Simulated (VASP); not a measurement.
# CdO (Fm-3m) in VASP: settings compared

CdO is run at these levels: r2SCAN+rVV10, LDA, BLYP, r2SCAN; tasks: single point.

All numbers are computed with VASP 6.6.1; they aren't measurements. Logs are shortened: lines on timing, memory, paths and dates and some standing lists are left out, and cuts for length are marked.

## 1. The cell of the first run

The structure is cubic, space group Fm-3m (No. 225). The conventional cell has a = 4.624 Å, b = 4.624 Å, c = 4.624 Å, α = 90.00°, β = 90.00°, γ = 90.00°. Cd (site symmetry m-3m) has 6 O at 2.31 Å within 3.1 Å. Within 3.1 Å of O (site symmetry m-3m) lie 6 Cd at 2.31 Å.

## 2. Single point, r2SCAN+rVV10 (12.36 Å³/atom)

Input file POSCAR:

```
CdO
1.0
    0.0000000000      2.3120028068      2.3120028068
    2.3120028068      0.0000000000      2.3120028068
    2.3120028068      2.3120028068      0.0000000000
Cd O
1 1
Direct
    0.0000000000      0.0000000000      0.0000000000
    0.5000000000      0.5000000000      0.5000000000
```

Input file INCAR.step1:

```
PREC = Accurate
ENCUT = 770
ISMEAR = 0
SIGMA = 0.05
LREAL = False
LASPH = True
NELM = 120
NBANDS = 20
GGA = PE
ALGO = Normal
EDIFF = 1E-5
LWAVE = True
LCHARG = False
GGA_COMPAT = False
```

Input file INCAR.step2:

```
PREC = Accurate
ENCUT = 770
EDIFF = 1E-6
ISMEAR = 0
SIGMA = 0.05
LREAL = False
LASPH = True
NELM = 120
ALGO = Normal
ISIF = 2
LWAVE = False
LCHARG = False
METAGGA = R2SCAN
LMIXTAU = True
LUSE_VDW = True
IVDW_NL = 2
BPARAM = 11.95
CPARAM = 0.0093
NBANDS = 20
ISTART = 1
GGA_COMPAT = False
```

Input file KPOINTS:

```
Automatic mesh
0
Gamma
  8 8 8
```

Potentials or basis: VASP PAW PBE potentials, release 64 (Cd_sv_GW, O).

The run is started by

```bash
$ cat potpaw_PBE.64/Cd_sv_GW/POTCAR potpaw_PBE.64/O/POTCAR > POTCAR
$ cp INCAR.step1 INCAR
$ mpirun -np 1 vasp_std > vasp.out
$ cp INCAR.step2 INCAR
$ mpirun -np 1 vasp_std > vasp.out
```

OUTCAR:

```text
PREC = Accurate
   ENCUT = 770
   EDIFF = 1E-6
   ISMEAR = 0
   LREAL = False
   LASPH = True
   NELM = 120
   ISIF = 2
   METAGGA = R2SCAN
   IVDW_NL = 2
   BPARAM = 11.95
   ISTART = 1

 ion  position               nearest neighbor table
   1  0.000  0.000  0.000-   2 2.31   2 2.31   2 2.31   2 2.31   2 2.31   2 2.31
   2  0.500  0.500  0.500-   1 2.31   1 2.31   1 2.31   1 2.31   1 2.31   1 2.31

  LATTYP: Found a face centered cubic cell.
 ALAT       =     4.6240056136

  Lattice vectors:

 A1 = (   0.0000000000,   2.3120028068,   2.3120028068)
 A2 = (   2.3120028068,   0.0000000000,   2.3120028068)
 A3 = (   2.3120028068,   2.3120028068,   0.0000000000)

Analysis of symmetry for initial positions (statically):
=====================================================================
 Subroutine PRICEL returns:
 Original cell was already a primitive cell.

 Routine SETGRP: Setting up the symmetry group for a
 face centered cubic supercell.

 Subroutine GETGRP returns: Found 48 space group operations
 (whereof 48 operations were pure point group operations)
 out of a pool of 48 trial point group operations.

The static configuration has the point symmetry O_h .

Analysis of symmetry for dynamics (positions and initial velocities):
=====================================================================
 Subroutine PRICEL returns:
 Original cell was already a primitive cell.

 Routine SETGRP: Setting up the symmetry group for a
 face centered cubic supercell.

 Subroutine GETGRP returns: Found 48 space group operations
 (whereof 48 operations were pure point group operations)
 out of a pool of 48 trial point group operations.

The dynamic configuration has the point symmetry O_h .

 Subroutine INISYM returns: Found 48 space group operations
 (whereof 48 operations are pure point group operations),
 and found     1 'primitive' translations

----------------------------------------------------------------------------------------

                                     Primitive cell

  volume of cell :      24.7170

  direct lattice vectors                    reciprocal lattice vectors
     0.000000000  2.312002807  2.312002807    -0.216262713  0.216262713  0.216262713
     2.312002807  0.000000000  2.312002807     0.216262713 -0.216262713  0.216262713
     2.312002807  2.312002807  0.000000000     0.216262713  0.216262713 -0.216262713

  length of vectors
     3.269665726  3.269665726  3.269665726     0.374578007  0.374578007  0.374578007

  position of ions in fractional coordinates (direct lattice)
     0.000000000  0.000000000  0.000000000
     0.500000000  0.500000000  0.500000000

  ion indices of the primitive-cell ions
   primitive index   ion index
                 1           1
                 2           2

----------------------------------------------------------------------------------------

 KPOINTS: Automatic mesh

Automatic generation of k-mesh.
 Grid dimensions read from file:
 generate k-points for:    8    8    8

 Generating k-lattice:

  Cartesian coordinates                     Fractional coordinates (reciprocal lattice)
    -0.027032839  0.027032839  0.027032839     0.125000000  0.000000000  0.000000000
     0.027032839 -0.027032839  0.027032839     0.000000000  0.125000000  0.000000000
     0.027032839  0.027032839 -0.027032839     0.000000000  0.000000000  0.125000000

  Length of vectors
     0.046822251  0.046822251  0.046822251

  Shift w.r.t. Gamma in fractional coordinates (k-lattice)
     0.000000000  0.000000000  0.000000000

 Subroutine IBZKPT returns following result:
 ===========================================

 Found     29 irreducible k-points:

 Following reciprocal coordinates:
            Coordinates               Weight
  0.000000  0.000000  0.000000      1.000000
  0.125000  0.000000  0.000000      8.000000
  0.250000  0.000000  0.000000      8.000000
  0.375000  0.000000  0.000000      8.000000
  0.500000  0.000000  0.000000      4.000000
  0.125000  0.125000  0.000000      6.000000
[... 16 lines left out ...]
  0.500000  0.250000  0.125000     48.000000
 -0.375000  0.250000  0.125000     24.000000
 [... further k-points ...]
   k-points           NKPTS =     29   k-points in BZ     NKDIM =     29   number of bands    NBANDS=     20
   number of dos      NEDOS =    301   number of ions     NIONS =      2
   total plane-waves  NPLWV =  27000
   dimension x,y,z NGX =    30 NGY =   30 NGZ =   30
   dimension x,y,z NGXF=    60 NGYF=   60 NGZF=   60
   ions per type =               1   1
   NGX,Y,Z   is equivalent  to a cutoff of  15.25, 15.25, 15.25 a.u.
   NGXF,Y,Z  is equivalent  to a cutoff of  30.51, 30.51, 30.51 a.u.
 SYSTEM =  unknown system
   PREC   = accura    normal or accurate (medium, high low for compatibility)
   ISTART =      1    job   : 0-new  1-cont  2-samecut
   ICHARG =      0    charge: 1-file 2-atom 10-const
   ISPIN  =      1    spin polarized calculation?
   LNONCOLLINEAR =      F non collinear calculations
   LSORBIT =      F    spin-orbit coupling
   LASPH  =      T    aspherical Exc in radial PAW
   ENCUT  =  770.0 eV  56.59 Ry    7.52 a.u.   7.40  7.40  7.40*2*pi/ulx,y,z
   NELM   =    120;   NELMIN=  2; NELMDL=  0     # of ELM steps
   EDIFF  = 0.1E-05   stopping-criterion for ELM
   LREAL  =      F    real-space projection
   EDIFFG = 0.1E-04   stopping-criterion for IOM
   NSW    =      0    number of steps for IOM
   IBRION =     -1    ionic relax: 0-MD 1-quasi-New 2-CG
   NFREE  =      0    steps in history (QN), initial steepest desc. (CG)
   ISIF   =      2    stress and relaxation
   ISYM   =      2    0-nonsym 1-usesym 2-fastsym
   POTIM  = 0.5000    time-step for ionic-motion
   TEBEG  =    0.0;   TEEND  =   0.0 temperature during run
   PSTRESS=    0.0 pullay stress
   NELECT =      26.0000    total number of electrons
   NUPDOWN=      -1.0000    fix difference up-down
   EMIN   =  10.00;   EMAX   =-10.00  energy-range for DOS
   EFERMI =   0.00;   METHOD = LEGACY
   ISMEAR =     0;   SIGMA  =   0.05  broadening in eV -4-tet -1-fermi 0-gaus
   EFERMI_NEDOS =   21; number of points for ismear=-14 and -15
   IALGO  =     38    algorithm
   IMIX   =      4    mixing-type and parameters
     AMIX     =   0.40;   BMIX     =  1.00
     AMIX_MAG =   1.60;   BMIX_MAG =  1.00
  volume/ion in A,a.u.               =      12.36        83.40
  Fermi-wavevector in a.u.,A,eV,Ry     =   1.664949  3.146297 37.716099  2.772055
  Thomas-Fermi vector in A             =   2.751404
   LORBIT       =      0    0 simple, 1 ext, 2 COOP (PROOUT), +10 PAW based schemes
   METAGGA = R2SCAN    functional components
   LHFCALC =     F    Hartree Fock is set to
   AEXX    =    0.0000 exact exchange contribution
   IVDW_NL    =     2    kernel type
   BPARAM     =11.9500
   IVDW    =     0    specifies the selected vdW correction
   LEPSILON=     F    determine dielectric tensor
   LRPA    =     F    only Hartree local field effects (RPA)
 non-spin polarized calculation
 Gauss-broadening in eV      SIGMA  =   0.05
  energy-cutoff  :      770.00
  volume of cell :       24.72
 maximum number of plane-waves:      1243
 NGX is ok and might be reduce to    30

 number of electron      26.0000007 magnetization

 Free energy of the ion-electron system (eV)
  ---------------------------------------------------
  ext. energy  EPLUGINS =         0.00000000
  ---------------------------------------------------
  free energy    TOTEN  =       -27.92990714 eV

  energy without entropy =      -27.92989409  energy(sigma->0) =      -27.92990061

 E-fermi :   5.3539     XC(G=0): -12.9250

 val. band max:        5.2526453528   @ k =   0.5000   0.0000   0.0000
 cond. band min:       5.4291235051   @ k =   0.0000   0.0000   0.0000
 fundamental gap:      0.1764781523
 Fermi energy:         5.3539354628

 k-point     1 :       0.0000    0.0000    0.0000
  band No.  band energies     occupation
      1     -97.9359      2.00000
      2     -58.1191      2.00000
      3     -58.1191      2.00000
      4     -58.1191      2.00000
      5     -13.4135      2.00000
      6      -1.7391      2.00000
[... 12 lines left out ...]
     19      25.2939      0.00000
     20      25.2939      0.00000

 k-point     2 :       0.1250    0.0000    0.0000
  band No.  band energies     occupation
      1     -97.9356      2.00000
      2     -58.1221      2.00000
      3     -58.1195      2.00000
      4     -58.1195      2.00000
      5     -13.3009      2.00000
      6      -1.8182      2.00000
[... 12 lines left out ...]
     19      25.3185      0.00000
     20      25.3185      0.00000

 k-point     3 :       0.2500    0.0000    0.0000
  band No.  band energies     occupation
      1     -97.9351      2.00000
      2     -58.1296      2.00000
      3     -58.1206      2.00000
      4     -58.1206      2.00000
      5     -13.0157      2.00000
      6      -2.1252      2.00000
[... 12 lines left out ...]
     19      26.0974      0.00000
     20      26.0974      0.00000

 k-point     4 :       0.3750    0.0000    0.0000
  band No.  band energies     occupation
      1     -97.9346      2.00000
      2     -58.1370      2.00000
      3     -58.1217      2.00000
      4     -58.1217      2.00000
      5     -12.7079      2.00000
      6      -2.5981      2.00000
[... 12 lines left out ...]
     19      27.5071      0.00000
     20      27.5071      0.00000

 k-point     5 :       0.5000    0.0000    0.0000
  band No.  band energies     occupation
      1     -97.9344      2.00000
      2     -58.1400      2.00000
      3     -58.1222      2.00000
      4     -58.1222      2.00000
      5     -12.5724      2.00000
      6      -2.8330      2.00000
[... 12 lines left out ...]
     19      27.2032      0.00000
     20      28.9611      0.00000
[... 353 lines left out ...]
      6      -2.2428      2.00000
[... 12 lines left out ...]
     19      30.2899      0.00000
     20      30.9843      0.00000

 k-point    22 :       0.3750    0.2500    0.1250
  band No.  band energies     occupation
      1     -97.9348      2.00000
      2     -58.1313      2.00000
      3     -58.1246      2.00000
      4     -58.1220      2.00000
      5     -12.8767      2.00000
      6      -2.2791      2.00000
[... 12 lines left out ...]
     19      27.7466      0.00000
     20      28.6750      0.00000

 k-point    23 :       0.5000    0.2500    0.1250
  band No.  band energies     occupation
      1     -97.9344      2.00000
      2     -58.1354      2.00000
      3     -58.1269      2.00000
      4     -58.1233      2.00000
      5     -12.6851      2.00000
      6      -2.3544      2.00000
[... 12 lines left out ...]
     19      27.2070      0.00000
     20      28.5832      0.00000

 k-point    24 :      -0.3750    0.2500    0.1250
  band No.  band energies     occupation
      1     -97.9342      2.00000
      2     -58.1372      2.00000
      3     -58.1276      2.00000
      4     -58.1240      2.00000
      5     -12.6039      2.00000
      6      -2.4373      2.00000
[... 12 lines left out ...]
     19      26.0538      0.00000
     20      29.1974      0.00000

 [... further k-points ...]
[... 5 lines left out ...]
  --------------------------------------------------------------------------------------
  -------------------------------------------------------------------------------------
  Total        1.0165289      1.0165289      1.0165289     -0.0000000     -0.0000000      0.0000000
  in kB       65.8923850     65.8923850     65.8923850     -0.0000000     -0.0000000      0.0000000
  external PRESSURE =      65.8923850 kB  Pullay stress =       0.0000000 kB

 VOLUME and BASIS-vectors are now :
 -----------------------------------------------------------------------------
  energy-cutoff  :      770.00
  volume of cell :       24.72
      direct lattice vectors                 reciprocal lattice vectors
     0.000000000  2.312002807  2.312002807    -0.216262713  0.216262713  0.216262713
     2.312002807  0.000000000  2.312002807     0.216262713 -0.216262713  0.216262713
     2.312002807  2.312002807  0.000000000     0.216262713  0.216262713 -0.216262713

 POSITION                                       TOTAL-FORCE (eV/Angst)
 -----------------------------------------------------------------------------------
      0.00000      0.00000      0.00000        -0.000000     -0.000000     -0.000000
      2.31200      2.31200      2.31200         0.000000      0.000000      0.000000
 -----------------------------------------------------------------------------------
    total drift:                                0.000000      0.000000      0.000000

  FREE ENERGIE OF THE ION-ELECTRON SYSTEM (eV)
  ---------------------------------------------------
  free  energy   TOTEN  =       -27.9299071373 eV

  energy  without entropy=      -27.9298940918  energy(sigma->0) =      -27.92990061
```

Run time: 2.8 min. Hardware: 1 thread of Intel Xeon Platinum 8375C at 2.90GHz (Ice Lake), shared host; peak memory 0.3 GiB.

Results:

* Free energy: -27.9299 eV
* Pressure: 6.6 GPa
* Band gap on the k mesh: 0.18 eV (least direct gap 1.77 eV)

Levels at points of the mesh, in eV from the valence-band top:
| k point | band 10 | band 11 | band 12 | band 13 | band 14 | band 15 | band 16 | band 17 |
| --- | --- | --- | --- | --- | --- | --- | --- | --- |
| (0.00, 0.00, 0.00) | -6.64 | -1.59 | -1.59 | -1.59 | 0.18 | 15.17 | 18.12 | 18.12 |
| (0.50, 0.00, 0.00) | -6.38 | -3.96 | 0.00 | 0.00 | 5.04 | 8.40 | 12.95 | 12.95 |
| (0.50, 0.50, 0.00) | -5.84 | -4.70 | -2.61 | -2.61 | 4.81 | 9.47 | 11.96 | 14.71 |

Caveat: the cell stands under pressure; semilocal functionals underestimate gaps, and a narrow one can read as zero; the PAW data sets were made with another functional, which shifts forces and pressure a little.

(Part 1 of 2 ends here.)

The gap in the log of VASP goes by the Fermi energy; the results here count the filled bands.